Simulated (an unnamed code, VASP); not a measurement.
# One calculation of TiH4, two programs

INCAR

```
PREC = Accurate
ENCUT = 520
EDIFF = 1E-6
ISMEAR = 0
SIGMA = 0.1
LREAL = False
LASPH = True
NELM = 60
ALGO = Normal
ISIF = 2
LWAVE = False
LCHARG = False
GGA = PE
NBANDS = 27
```

File KPOINTS:

```
Automatic mesh
0
Gamma
  4 4 4
```

The input POSCAR:

```
TiH4
1.0
    0.0000000000      3.7970002100      3.7970002100
    3.7970002100      0.0000000000      3.7970002100
    3.7970002100      3.7970002100      0.0000000000
Ti H
2 8
Direct
    0.2500000000      0.2500000000      0.2500000000
    0.7500000000      0.7500000000      0.7500000000
    0.5672497700      0.5672497700      0.5672497700
    0.5672497700      0.5672497700      0.2982506800
    0.5672497700      0.2982506800      0.5672497700
    0.2982506800      0.5672497700      0.5672497700
    0.4327502300      0.4327502300      0.7017493200
    0.4327502300      0.4327502300      0.4327502300
    0.4327502300      0.7017493200      0.4327502300
    0.7017493200      0.4327502300      0.4327502300
```

Input for the unnamed code:

```yaml
crystal:
  lattice:
    - [0.0, 3.79700021, 3.79700021]
    - [3.79700021, 0.0, 3.79700021]
    - [3.79700021, 3.79700021, 0.0]
  atoms:
    - { symbol: Ti, position: [0.25, 0.25, 0.25] }
    - { symbol: Ti, position: [0.75, 0.75, 0.75] }
    - { symbol: H, position: [0.56724977, 0.56724977, 0.56724977] }
    - { symbol: H, position: [0.56724977, 0.56724977, 0.29825068] }
    - { symbol: H, position: [0.56724977, 0.29825068, 0.56724977] }
    - { symbol: H, position: [0.29825068, 0.56724977, 0.56724977] }
    - { symbol: H, position: [0.43275023, 0.43275023, 0.70174932] }
    - { symbol: H, position: [0.43275023, 0.43275023, 0.43275023] }
    - { symbol: H, position: [0.43275023, 0.70174932, 0.43275023] }
    - { symbol: H, position: [0.70174932, 0.43275023, 0.43275023] }
basis:
  ecutwfc: 420
kpoints:
  mp_grid: { grid: [4, 4, 4] }
hamiltonian:
  xc: pbe
scf:
  occupations: { method: gaussian, width: 0.1 }
  lower_state_search: "off"
output:
  forces: true
  stress: true
  eigenvalues: true
```

Alike in both runs: task single point; functional PBE; k mesh 4 × 4 × 4; occupations gaussian, width 0.1 eV; no spin polarisation.

|  | VASP | unnamed code |
| --- | --- | --- |
| version | VASP 6.6.1 | unnamed code |
| potentials or method | VASP PAW PBE potentials, release 64 (Ti_sv, H) | scalar-relativistic, plane waves, PAW |
| plane-wave cutoff (eV) | 520 | 420 |
| valence electrons in the cell | 32 | 32 |

|  | VASP | unnamed code | unnamed code less VASP |
| --- | --- | --- | --- |
| gap on the k mesh at the Fermi level (eV) | none | none | - |
| pressure (GPa) | 0.5 | 0.6 | +0.13 |
| rms of the force components (eV/Å) | 1.542 | 1.545 | +0.0028 |

Atom by atom the forces differ by 0.003 eV/Å (rms over components). A gap of «none» marks a metal or a gap that the smearing closes. With one functional, cell and mesh, what is left measures potentials, basis and numerics.

Time and hardware:

|  | unnamed code | VASP |
| --- | --- | --- |
| wall time | 1.8 s | not given |
| run on | 1 thread | 1 core |
| processor | Intel Xeon Platinum 8375C (Ice Lake) | Intel Xeon 8259CL |
| launch command | `dft run input.yaml --threads 1 --pin off --max-ram 2048MiB --backend cpu --events-out ev --progress --plain --runs-dir out` | `mpirun -np 1 vasp_std > vasp.out` |

Each run was timed once on a shared host, so it is rough. A run may also have computed things that aren't shown. The unnamed code was a development build.
